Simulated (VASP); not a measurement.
Runs of VASP 6.6.1 on CsSnBr3. The structure is cubic, space group Pm-3m (No. 221). Conventional cell: a = 5.839 Å, b = 5.839 Å, c = 5.839 Å, α = 90.00°, β = 90.00°, γ = 90.00°. Cs (site symmetry m-3m) has 12 Br at 4.13 Å and 8 Sn at 5.06 Å within 5.4 Å. Sn (site symmetry m-3m) has 6 Br at 2.92 Å within 3.8 Å. Within 3.8 Å of Br (site symmetry 4/mmm) lie 2 Sn at 2.92 Å. 

```tsv
level	potentials or basis	k mesh	smearing	gap on the mesh (eV)	pressure (GPa)
PBE	VASP PAW PBE potentials, release 64 (Cs_sv, Sn_d, Br)	4 × 4 × 4	gaussian 0.01 eV	0.50	0.8
PBEsol	VASP PAW PBE potentials, release 64 (Cs_sv, Sn_d, Br)	1 × 1 × 1	methfessel-paxton 0.1 eV	-	(b)
PBE	VASP PAW PBE potentials, release 64 (Cs_sv, Sn_d, Br)	2 × 2 × 2	gaussian 0.01 eV	0.44	2.2
LDA	VASP PAW LDA potentials, release 64 (Cs_sv, Sn_d, Br)	4 × 4 × 4	gaussian 0.1 eV	(a)	-1.7
PBE	VASP PAW PBE potentials, release 64 (Cs_sv, Sn_d, Br)	2 × 2 × 2	gaussian 0.1 eV	0.44	2.2
```

Alike in all rows: task single point; no spin polarisation; cell as given; cutoff (eV) 500.

Q: Fill in the values left out.

A: (a) 0.40; (b) -2.2.

Caveats: some runs use coarse meshes; spin-orbit coupling is left out, which moves the levels of the heavy elements; semilocal functionals underestimate gaps, and a narrow one can read as zero (at least some runs); the PAW data sets were made with another functional, which shifts forces and pressure a little (at least some runs).

A k mesh can miss the band edges, and the runs leave out spin-orbit coupling on Br, Cs, Sn.

Wall-clock times with 5 atoms in the input: PBEsol single point, 28 s; PBE single point (3 runs), 41 to 74 s each; LDA single point, 73 s. They ran on one MPI rank of Intel Xeon Platinum 8488C (Sapphire Rapids). Launch command of the longest: `mpirun -np 1 vasp_std > vasp.out`. This isn't a like-for-like benchmark. The hosts were shared, so the times are rough.
